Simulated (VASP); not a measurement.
# Ir (I4/mmm) in VASP: single point with r2SCAN

Aim: the single point of Ir with r2SCAN.

All numbers are computed with VASP 6.6.1; they aren't measurements. Logs are shortened: lines on timing, memory, paths and dates and some standing lists are left out, and cuts for length are marked.

## 1. The cell of the first run

Symmetry: I4/mmm, No. 139, tetragonal system. The conventional cell has a = 2.647 Å, b = 2.647 Å, c = 3.647 Å, α = 90.00°, β = 90.00°, γ = 90.00°. Within 3.4 Å of Ir (site symmetry 4/mmm) lie 12 Ir at 2.61 to 2.65 Å.

## 2. Single point, r2SCAN (strain -0.025 along x and y, -0.050 along z)

Contents of POSCAR:

```
Ir
1.0
    0.0000000000      1.8717075000      1.8237150000
    1.8717075000      0.0000000000      1.8237150000
    1.8717075000      1.8717075000      0.0000000000
Ir
1
Direct
    0.0000000000      0.0000000000      0.0000000000
```

Contents of INCAR.step1:

```
SYSTEM = Ir
ALGO     = Normal         ! electronic algorithm
EDIFF    = 1E-5           ! SCF threshold, eV
ENCUT    = 620            ! plane-wave cutoff, eV
GGA      = PE             ! functional
GGA_COMPAT= .FALSE.      
ISMEAR   = 0              ! smearing method
LASPH    = .TRUE.         ! aspherical terms in the spheres
LCHARG   = .FALSE.        ! write CHGCAR
LREAL    = .FALSE.        ! projectors in reciprocal space
LWAVE    = .TRUE.         ! write WAVECAR
NBANDS   = 14             ! bands
NELM     = 120            ! most SCF steps
PREC     = Accurate       ! precision mode
SIGMA    = 0.15           ! smearing width, eV
```

Contents of INCAR.step2:

```
SYSTEM = Ir
ALGO     = Normal         ! electronic algorithm
EDIFF    = 1E-6           ! SCF threshold, eV
ENCUT    = 620            ! plane-wave cutoff, eV
GGA_COMPAT= .FALSE.      
ISIF     = 2              ! what is computed and relaxed
ISMEAR   = 0              ! smearing method
ISTART   = 1            
LASPH    = .TRUE.         ! aspherical terms in the spheres
LCHARG   = .TRUE.         ! write CHGCAR
LELF     = .TRUE.         ! ELF
LMIXTAU  = .TRUE.       
LREAL    = .FALSE.        ! projectors in reciprocal space
LVHAR    = .TRUE.       
LWAVE    = .FALSE.        ! write WAVECAR
METAGGA  = R2SCAN         ! meta-GGA
NBANDS   = 14             ! bands
NELM     = 120            ! most SCF steps
PREC     = Accurate       ! precision mode
SIGMA    = 0.15           ! smearing width, eV
```

Contents of KPOINTS:

```
k-points
0
G
  22 22 22
  0 0 0
```

Potentials or basis: VASP PAW PBE potentials, release 64 (Ir_sv_GW).

Launch:

```console
$ cat potpaw_PBE.64/Ir_sv_GW/POTCAR > POTCAR
$ cp INCAR.step1 INCAR
$ mpirun -np 1 vasp_std > vasp.out
$ cp INCAR.step2 INCAR
$ mpirun -np 1 vasp_std > vasp.out
```

OUTCAR:

```text
SYSTEM = Ir
   EDIFF = 1E-6
   ENCUT = 620
   ISIF = 2
   ISMEAR = 0
   ISTART = 1
   LASPH = .TRUE.
   LREAL = .FALSE.
   METAGGA = R2SCAN
   NELM = 120
   PREC = Accurate

 ion  position               nearest neighbor table
   1  0.000  0.000  0.000-

  LATTYP: Found a body centered tetragonal cell.
 ALAT       =     2.6469941313
 C/A-ratio  =     1.3779516762

  Lattice vectors:

 A1 = (   0.0000000000,  -1.8717075000,  -1.8237150000)
 A2 = (   0.0000000000,   1.8717075000,  -1.8237150000)
 A3 = (   1.8717075000,   0.0000000000,   1.8237150000)

Analysis of symmetry for initial positions (statically):
=====================================================================
 Subroutine PRICEL returns:
 Original cell was already a primitive cell.

 Routine SETGRP: Setting up the symmetry group for a
 body centered tetragonal supercell.

 Subroutine GETGRP returns: Found 16 space group operations
 (whereof 16 operations were pure point group operations)
 out of a pool of 16 trial point group operations.

The static configuration has the point symmetry D_4h.

Analysis of symmetry for dynamics (positions and initial velocities):
=====================================================================
 Subroutine PRICEL returns:
 Original cell was already a primitive cell.

 Routine SETGRP: Setting up the symmetry group for a
 body centered tetragonal supercell.

 Subroutine GETGRP returns: Found 16 space group operations
 (whereof 16 operations were pure point group operations)
 out of a pool of 16 trial point group operations.

The dynamic configuration has the point symmetry D_4h.

 Subroutine INISYM returns: Found 16 space group operations
 (whereof 16 operations are pure point group operations),
 and found     1 'primitive' translations

----------------------------------------------------------------------------------------

                                     Primitive cell

  volume of cell :      12.7780

  direct lattice vectors                    reciprocal lattice vectors
     0.000000000  1.871707500  1.823715000    -0.267135757  0.267135757  0.274165645
     1.871707500  0.000000000  1.823715000     0.267135757 -0.267135757  0.274165645
     1.871707500  1.871707500  0.000000000     0.267135757  0.267135757 -0.274165645

  length of vectors
     2.613278662  2.613278662  2.646994131     0.466786703  0.466786703  0.466786703

  position of ions in fractional coordinates (direct lattice)
     0.000000000  0.000000000  0.000000000

  ion indices of the primitive-cell ions
   primitive index   ion index
                 1           1

----------------------------------------------------------------------------------------

 KPOINTS: k-points

Automatic generation of k-mesh.
 Grid dimensions read from file:
 generate k-points for:   22   22   22

 Generating k-lattice:

  Cartesian coordinates                     Fractional coordinates (reciprocal lattice)
    -0.012142534  0.012142534  0.012462075     0.045454545  0.000000000  0.000000000
     0.012142534 -0.012142534  0.012462075     0.000000000  0.045454545  0.000000000
     0.012142534  0.012142534 -0.012462075     0.000000000  0.000000000  0.045454545

  Length of vectors
     0.021217577  0.021217577  0.021217577

  Shift w.r.t. Gamma in fractional coordinates (k-lattice)
     0.000000000  0.000000000  0.000000000

 Subroutine IBZKPT returns following result:
 ===========================================

 Found    834 irreducible k-points:

 Following reciprocal coordinates:
            Coordinates               Weight
  0.000000  0.000000  0.000000      1.000000
  0.045455  0.000000  0.000000      8.000000
  0.090909  0.000000  0.000000      8.000000
  0.136364 -0.000000  0.000000      8.000000
  0.181818  0.000000  0.000000      8.000000
  0.227273 -0.000000  0.000000      8.000000
[... 16 lines left out ...]
  0.500000  0.045455  0.000000      8.000000
 -0.454545  0.045455  0.000000      8.000000
 [... further k-points ...]
   k-points           NKPTS =    834   k-points in BZ     NKDIM =    834   number of bands    NBANDS=     14
   number of dos      NEDOS =    301   number of ions     NIONS =      1
   total plane-waves  NPLWV =  13824
   dimension x,y,z NGX =    24 NGY =   24 NGZ =   24
   dimension x,y,z NGXF=    48 NGYF=   48 NGZF=   48
   ions per type =               1
   NGX,Y,Z   is equivalent  to a cutoff of  15.27, 15.27, 15.07 a.u.
   NGXF,Y,Z  is equivalent  to a cutoff of  30.54, 30.54, 30.15 a.u.
 SYSTEM =  Ir
   PREC   = accura    normal or accurate (medium, high low for compatibility)
   ISTART =      1    job   : 0-new  1-cont  2-samecut
   ICHARG =      0    charge: 1-file 2-atom 10-const
   ISPIN  =      1    spin polarized calculation?
   LNONCOLLINEAR =      F non collinear calculations
   LSORBIT =      F    spin-orbit coupling
   LASPH  =      T    aspherical Exc in radial PAW
   ENCUT  =  620.0 eV  45.57 Ry    6.75 a.u.   5.31  5.31  5.37*2*pi/ulx,y,z
   NELM   =    120;   NELMIN=  2; NELMDL=  0     # of ELM steps
   EDIFF  = 0.1E-05   stopping-criterion for ELM
   LREAL  =      F    real-space projection
   EDIFFG = 0.1E-04   stopping-criterion for IOM
   NSW    =      0    number of steps for IOM
   IBRION =     -1    ionic relax: 0-MD 1-quasi-New 2-CG
   NFREE  =      0    steps in history (QN), initial steepest desc. (CG)
   ISIF   =      2    stress and relaxation
   ISYM   =      2    0-nonsym 1-usesym 2-fastsym
   POTIM  = 0.5000    time-step for ionic-motion
   TEBEG  =    0.0;   TEEND  =   0.0 temperature during run
   PSTRESS=    0.0 pullay stress
   NELECT =      17.0000    total number of electrons
   NUPDOWN=      -1.0000    fix difference up-down
   EMIN   =  10.00;   EMAX   =-10.00  energy-range for DOS
   EFERMI =   0.00;   METHOD = LEGACY
   ISMEAR =     0;   SIGMA  =   0.15  broadening in eV -4-tet -1-fermi 0-gaus
   EFERMI_NEDOS =   21; number of points for ismear=-14 and -15
   IALGO  =     38    algorithm
   IMIX   =      4    mixing-type and parameters
     AMIX     =   0.40;   BMIX     =  1.00
     AMIX_MAG =   1.60;   BMIX_MAG =  1.00
  volume/ion in A,a.u.               =      12.78        86.23
  Fermi-wavevector in a.u.,A,eV,Ry     =   1.800543  3.402533 44.109477  3.241955
  Thomas-Fermi vector in A             =   2.861249
   LORBIT       =      0    0 simple, 1 ext, 2 COOP (PROOUT), +10 PAW based schemes
   METAGGA = R2SCAN    functional components
   LHFCALC =     F    Hartree Fock is set to
   AEXX    =    0.0000 exact exchange contribution
   IVDW    =     0    specifies the selected vdW correction
   LEPSILON=     F    determine dielectric tensor
   LRPA    =     F    only Hartree local field effects (RPA)
 non-spin polarized calculation
 Gauss-broadening in eV      SIGMA  =   0.15
  energy-cutoff  :      620.00
  volume of cell :       12.78
 maximum number of plane-waves:       461
 NGX is ok and might be reduce to    24

 number of electron      17.0000000 magnetization

 Free energy of the ion-electron system (eV)
  ---------------------------------------------------
  ext. energy  EPLUGINS =         0.00000000
  ---------------------------------------------------
  free energy    TOTEN  =       -52.69381272 eV

  energy without entropy =      -52.68373484  energy(sigma->0) =      -52.68877378

 E-fermi :  14.7143     XC(G=0): -16.6681

 val. band max:       14.7115729512   @ k =  -0.3636   0.0000   0.0455
 cond. band min:      14.7152133277   @ k =  -0.3636   0.3182   0.2727
 fundamental gap:      0.0036403765
 Fermi energy:        14.7143141217

 k-point     1 :       0.0000    0.0000    0.0000
  band No.  band energies     occupation
      1     -80.6521      2.00000
      2     -36.3164      2.00000
      3     -36.3163      2.00000
      4     -36.2900      2.00000
      5       2.1094      2.00000
      6       9.9548      2.00000
      7       9.9548      2.00000
      8      10.3489      2.00000
      9      13.0034      2.00000
     10      13.5300      2.00000
     11      28.6425      0.00000
     12      34.7065      0.00000
     13      34.7066      0.00000
     14      35.7153      0.00000

 k-point     2 :       0.0455    0.0000    0.0000
  band No.  band energies     occupation
      1     -80.6498      2.00000
      2     -36.3373      2.00000
      3     -36.3202      2.00000
      4     -36.2980      2.00000
      5       2.2182      2.00000
      6       9.9269      2.00000
      7      10.0029      2.00000
      8      10.3612      2.00000
      9      12.9733      2.00000
     10      13.4901      2.00000
     11      28.8392      0.00000
     12      34.4206      0.00000
     13      34.8903      0.00000
     14      35.7192      0.00000

 k-point     3 :       0.0909    0.0000    0.0000
  band No.  band energies     occupation
      1     -80.6429      2.00000
      2     -36.4095      2.00000
      3     -36.3315      2.00000
      4     -36.3095      2.00000
      5       2.5357      2.00000
      6       9.8067      2.00000
      7      10.1335      2.00000
      8      10.4440      2.00000
      9      12.9027      2.00000
     10      13.3879      2.00000
     11      29.3969      0.00000
     12      33.4922      0.00000
     13      35.4318      0.00000
     14      36.1451      0.00000
[... 324 lines left out ...]
 k-point    23 :       0.5000    0.0455    0.0000
  band No.  band energies     occupation
      1     -80.5324      2.00000
      2     -37.5045      2.00000
      3     -36.5105      2.00000
      4     -36.4587      2.00000
      5       5.2802      2.00000
      6       9.7687      2.00000
      7      10.0094      2.00000
      8      13.3120      2.00000
      9      16.0120      0.00000
     10      16.2585      0.00000
     11      23.6219      0.00000
     12      28.6389      0.00000
     13      35.2539      0.00000
     14      35.6786      0.00000

 k-point    24 :      -0.4545    0.0455    0.0000
  band No.  band energies     occupation
      1     -80.5334      2.00000
      2     -37.4951      2.00000
      3     -36.5047      2.00000
      4     -36.4624      2.00000
      5       5.2862      2.00000
      6       9.7695      2.00000
      7      10.0258      2.00000
      8      13.2376      2.00000
      9      15.8249      0.00000
     10      16.2682      0.00000
     11      23.7982      0.00000
     12      28.6917      0.00000
     13      35.5577      0.00000
     14      35.6016      0.00000

 [... further k-points ...]

------------------------ aborting loop because EDIFF is reached ----------------------------------------

  FORCE on cell =-STRESS in cart. coord.  units (eV):
  Direction    XX          YY          ZZ          XY          YZ          ZX
  --------------------------------------------------------------------------------------
  -------------------------------------------------------------------------------------
  Total        3.7417200      3.7417200      4.7580971      0.0000000     -0.0000000     -0.0000000
  in kB      469.1577950    469.1577950    596.5968494      0.0000000     -0.0000000     -0.0000000
  external PRESSURE =     511.6374798 kB  Pullay stress =       0.0000000 kB

 VOLUME and BASIS-vectors are now :
 -----------------------------------------------------------------------------
  energy-cutoff  :      620.00
  volume of cell :       12.78
      direct lattice vectors                 reciprocal lattice vectors
     0.000000000  1.871707500  1.823715000    -0.267135757  0.267135757  0.274165645
     1.871707500  0.000000000  1.823715000     0.267135757 -0.267135757  0.274165645
     1.871707500  1.871707500  0.000000000     0.267135757  0.267135757 -0.274165645

 POSITION                                       TOTAL-FORCE (eV/Angst)
 -----------------------------------------------------------------------------------
      0.00000      0.00000      0.00000         0.000000      0.000000      0.000000
 -----------------------------------------------------------------------------------
    total drift:                                0.000000     -0.000000     -0.000000

  FREE ENERGIE OF THE ION-ELECTRON SYSTEM (eV)
  ---------------------------------------------------
  free  energy   TOTEN  =       -52.6938127200 eV

  energy  without entropy=      -52.6837348392  energy(sigma->0) =      -52.68877378
```

Wall time 3.8 min (1 thread of Intel Xeon Platinum 8559C (Emerald Rapids), shared host); peak memory 0.32 GiB.

Results:

| Item | Value |
| --- | --- |
| Free energy | -52.6938 eV |
| Pressure | 51.2 GPa |
| Band gap on the k mesh | zero (an odd number of electrons rules out a gap without spin polarisation) |

Caveat: the cell differs from its parent crystal (strain -0.025 along x and y, -0.050 along z); the stress differs along the axes, from 47 to 60 GPa; the PAW data sets were made with another functional, which shifts forces and pressure a little; spin-orbit coupling is left out, which moves the levels of the heavy elements.
